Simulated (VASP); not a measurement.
# C (Pca2_1) in VASP: single point with PBE

Aim: the single point of C with PBE.

Everything below comes from runs of VASP 6.6.1. Logs are shortened: lines on timing, memory, paths and dates and some standing lists are left out, and cuts for length are marked.

## (1) The cell of the first run

It takes space group Pca2_1 (No. 29, orthorhombic). The conventional cell has a = 4.469 Å, b = 3.281 Å, c = 4.586 Å, α = 90.00°, β = 90.00°, γ = 90.00°. C (site symmetry 1) has 3 C at 1.42 to 1.47 Å within 1.9 Å. Within 2.0 Å of C (site symmetry 1) lie 4 C at 1.47 Å. C (site symmetry 1) has 3 C at 1.42 to 1.47 Å within 1.9 Å.

The cell was generated, and may not be a known phase.

## (2) Single point, PBE, collinear spin

The input, INCAR:

```
PREC = Accurate
ENCUT = 600
EDIFF = 1E-6
ISMEAR = 0
SIGMA = 0.1
LREAL = False
LASPH = True
NELM = 200
ALGO = Normal
ISIF = 2
LWAVE = False
LCHARG = False
ISPIN = 2
MAGMOM = 1 1 1 1 1 1 1 1 1 1 1 1
LORBIT = 11
GGA = PE
NBANDS = 40
GGA_COMPAT = False
```

The input, KPOINTS:

```
Automatic mesh
0
Gamma
  4 6 4
```

The input, POSCAR:

```
C
1.0
    4.4687137200      0.0000000000      0.0000000000
    0.0000000000      3.2810052000      0.0000000000
    0.0000000000      0.0000000000      4.5864397200
C
12
Direct
    0.2961641800      0.0804058400      0.0651899100
    0.7038358200      0.9195941600      0.5651899100
    0.7961641800      0.9195941600      0.0651899100
    0.2038358200      0.0804058400      0.5651899100
    0.9987923100      0.7406543300      0.6239367000
    0.0012076900      0.2593456700      0.1239367000
    0.4987923100      0.2593456700      0.6239367000
    0.5012076900      0.7406543300      0.1239367000
    0.4750732500      0.3841216900      0.9302654500
    0.5249267500      0.6158783100      0.4302654500
    0.9750732500      0.6158783100      0.9302654500
    0.0249267500      0.3841216900      0.4302654500
```

Potentials or basis: VASP PAW PBE potentials, release 64 (C).

Started as:

```console
> cat potpaw_PBE.64/C/POTCAR > POTCAR
> mpirun -np 1 vasp_std > vasp.out
```

OUTCAR:

```text
PREC = Accurate
   ENCUT = 600
   EDIFF = 1E-6
   ISMEAR = 0
   LREAL = False
   LASPH = True
   NELM = 200
   ISIF = 2
   ISPIN = 2
   LORBIT = 11
   GGA = PE

 ion  position               nearest neighbor table
   1  0.296  0.080  0.065-   9 1.42   6 1.47   8 1.47
   2  0.704  0.920  0.565-  10 1.42   5 1.47   7 1.47
   3  0.796  0.920  0.065-  11 1.42   8 1.47   6 1.47
   4  0.204  0.080  0.565-  12 1.42   7 1.47   5 1.47
   5  0.999  0.741  0.624-  11 1.47   2 1.47   4 1.47  12 1.47
   6  0.001  0.259  0.124-  12 1.47   1 1.47   3 1.47  11 1.47
   7  0.499  0.259  0.624-   9 1.47   4 1.47   2 1.47  10 1.47
   8  0.501  0.741  0.124-  10 1.47   3 1.47   1 1.47   9 1.47
   9  0.475  0.384  0.930-   1 1.42   7 1.47   8 1.47
  10  0.525  0.616  0.430-   2 1.42   8 1.47   7 1.47
  11  0.975  0.616  0.930-   3 1.42   5 1.47   6 1.47
  12  0.025  0.384  0.430-   4 1.42   6 1.47   5 1.47

  LATTYP: Found a simple orthorhombic cell.
 ALAT       =     3.2810052000
 B/A-ratio  =     1.3619953178
 C/A-ratio  =     1.3978763947

  Lattice vectors:

 A1 = (   0.0000000000,  -3.2810052000,   0.0000000000)
 A2 = (   4.4687137200,   0.0000000000,   0.0000000000)
 A3 = (   0.0000000000,   0.0000000000,   4.5864397200)

Analysis of symmetry for initial positions (statically):
=====================================================================
 Subroutine PRICEL returns:
 Original cell was already a primitive cell.

 Routine SETGRP: Setting up the symmetry group for a
 simple orthorhombic supercell.

 Subroutine GETGRP returns: Found  4 space group operations
 (whereof  1 operations were pure point group operations)
 out of a pool of  8 trial point group operations.

The static configuration has the point symmetry C_1 .
 The point group associated with its full space group is C_2v.

Analysis of symmetry for dynamics (positions and initial velocities):
=====================================================================
 Subroutine PRICEL returns:
 Original cell was already a primitive cell.

 Routine SETGRP: Setting up the symmetry group for a
 simple orthorhombic supercell.

 Subroutine GETGRP returns: Found  4 space group operations
 (whereof  1 operations were pure point group operations)
 out of a pool of  8 trial point group operations.

[... 188 lines left out ...]

 val. band max:       10.6336065148   @ k =   0.0000   0.3333   0.0000
 cond. band min:      10.6820642189   @ k =   0.0000   0.0000   0.2500
 fundamental gap:      0.0484577041
 Fermi energy:        10.6391723863

 spin component 1

 k-point     1 :       0.0000    0.0000    0.0000
  band No.  band energies     occupation
      1     -12.2495      1.00000
      2      -8.1106      1.00000
      3      -7.6379      1.00000
      4      -6.0879      1.00000
      5      -5.3992      1.00000
      6      -4.2441      1.00000
[... 925 lines left out ...]
     35      20.5328      0.00000
     36      20.5328      0.00000

 [... further k-points ...]

 spin component 2

 k-point     1 :       0.0000    0.0000    0.0000
  band No.  band energies     occupation
      1     -12.2495      1.00000
      2      -8.1106      1.00000
      3      -7.6379      1.00000
      4      -6.0879      1.00000
      5      -5.3992      1.00000
      6      -4.2441      1.00000
[... 925 lines left out ...]
     35      20.5328      0.00000
     36      20.5328      0.00000

 [... further k-points ...]

 [bands above 36 left out]

------------------------ aborting loop because EDIFF is reached ----------------------------------------

  FORCE on cell =-STRESS in cart. coord.  units (eV):
  Direction    XX          YY          ZZ          XY          YZ          ZX
  --------------------------------------------------------------------------------------
  -------------------------------------------------------------------------------------
  Total       32.6463621     28.1769891     27.4256580      0.0000000      0.0000000      0.0000000
  in kB      777.8220207    671.3361357    653.4351565      0.0000000      0.0000000      0.0000000
  external PRESSURE =     700.8644377 kB  Pullay stress =       0.0000000 kB

 VOLUME and BASIS-vectors are now :
 -----------------------------------------------------------------------------
  energy-cutoff  :      600.00
  volume of cell :       67.25
      direct lattice vectors                 reciprocal lattice vectors
     4.468713720  0.000000000  0.000000000     0.223778041  0.000000000  0.000000000
     0.000000000  3.281005200  0.000000000     0.000000000  0.304784643  0.000000000
     0.000000000  0.000000000  4.586439720     0.000000000  0.000000000  0.218034044

 POSITION                                       TOTAL-FORCE (eV/Angst)
 -----------------------------------------------------------------------------------
      1.32347      0.26381      0.29899        -0.090423     -0.368607     -0.229833
      3.14524      3.01719      2.59221         0.090423      0.368607     -0.229833
      3.55783      3.01719      0.29899        -0.090423      0.368607     -0.229833
      0.91088      0.26381      2.59221         0.090423     -0.368607     -0.229833
      4.46332      2.43009      2.86165         0.530718     -0.350066      0.391827
      0.00540      0.85091      0.56843        -0.530718      0.350066      0.391827
      2.22896      0.85091      2.86165         0.530718      0.350066      0.391827
      2.23975      2.43009      0.56843        -0.530718     -0.350066      0.391827
      2.12297      1.26031      4.26661         0.248322     -0.163572     -0.161993
      2.34575      2.02070      1.97339        -0.248322      0.163572     -0.161993
      4.35732      2.02070      4.26661         0.248322      0.163572     -0.161993
      0.11139      1.26031      1.97339        -0.248322     -0.163572     -0.161993
 -----------------------------------------------------------------------------------
    total drift:                               -0.000000      0.000000     -0.000212

  FREE ENERGIE OF THE ION-ELECTRON SYSTEM (eV)
  ---------------------------------------------------
  free  energy   TOTEN  =       -90.0669338542 eV

  energy  without entropy=      -90.0571272365  energy(sigma->0) =      -90.06203055

 total charge

# of ion       s       p       d       tot
------------------------------------------
    1        0.899   1.744   0.000   2.643
    2        0.899   1.744   0.000   2.643
    3        0.899   1.744   0.000   2.643
    4        0.899   1.744   0.000   2.643
    5        0.859   1.806   0.000   2.666
    6        0.859   1.806   0.000   2.666
    7        0.859   1.806   0.000   2.666
    8        0.859   1.806   0.000   2.666
    9        0.892   1.750   0.000   2.642
   10        0.892   1.750   0.000   2.642
   11        0.892   1.750   0.000   2.642
   12        0.892   1.750   0.000   2.642
--------------------------------------------------
tot         10.601  21.203   0.000  31.804

 magnetization (x)

# of ion       s       p       d       tot
------------------------------------------
    1        0.000   0.000   0.000   0.000
    2        0.000   0.000   0.000   0.000
    3        0.000   0.000   0.000   0.000
    4        0.000   0.000   0.000   0.000
    5        0.000   0.000   0.000   0.000
    6        0.000   0.000   0.000   0.000
    7        0.000   0.000   0.000   0.000
    8        0.000   0.000   0.000   0.000
    9        0.000   0.000   0.000   0.000
   10        0.000   0.000   0.000   0.000
   11        0.000   0.000   0.000   0.000
   12        0.000   0.000   0.000   0.000
--------------------------------------------------
tot          0.000   0.000   0.000   0.000
```

stdout:

```text
POSCAR found type information on POSCAR C
 POSCAR found :  1 types and      12 ions
 scaLAPACK will be used
 LDA part: xc-table for (Slater+PW92), standard interpolation
 POSCAR, INCAR and KPOINTS ok, starting setup
 FFT: planning ... GRIDC
 FFT: planning ... GRID_SOFT
 FFT: planning ... GRID
 WAVECAR not read
 entering main loop
```

Wall time 3.5 min (1 thread of Oxide Virtual Turin-like, shared host); peak memory 0.27 GiB.

Results:

| Property | Result |
| --- | --- |
| Free energy | -90.0669 eV |
| Pressure | 70.1 GPa |
| Largest force | 0.747 eV/Å |
| Band gap on the k mesh | zero (filled and empty bands overlap) |
| Net moment | 0.00 μB per cell |
| Valence electrons inside the program's atomic spheres | C 2.64, 2.67 (each value once) |

Forces in eV/Å, atoms in the order of the input:
```
C   -0.090 -0.369 -0.230
C    0.090  0.369 -0.230
C   -0.090  0.369 -0.230
C    0.090 -0.369 -0.230
C    0.531 -0.350  0.392
C   -0.531  0.350  0.392
C    0.531  0.350  0.392
C   -0.531 -0.350  0.392
C    0.248 -0.164 -0.162
C   -0.248  0.164 -0.162
C    0.248  0.164 -0.162
C   -0.248 -0.164 -0.162
```

Caveat: the stress differs along the axes, from 65 to 78 GPa; this functional lacks dispersion, which binds layers or chains, so the pressure and a relaxed spacing across them are unreliable.

The gap in the log of VASP goes by the Fermi energy; the results here count the filled bands.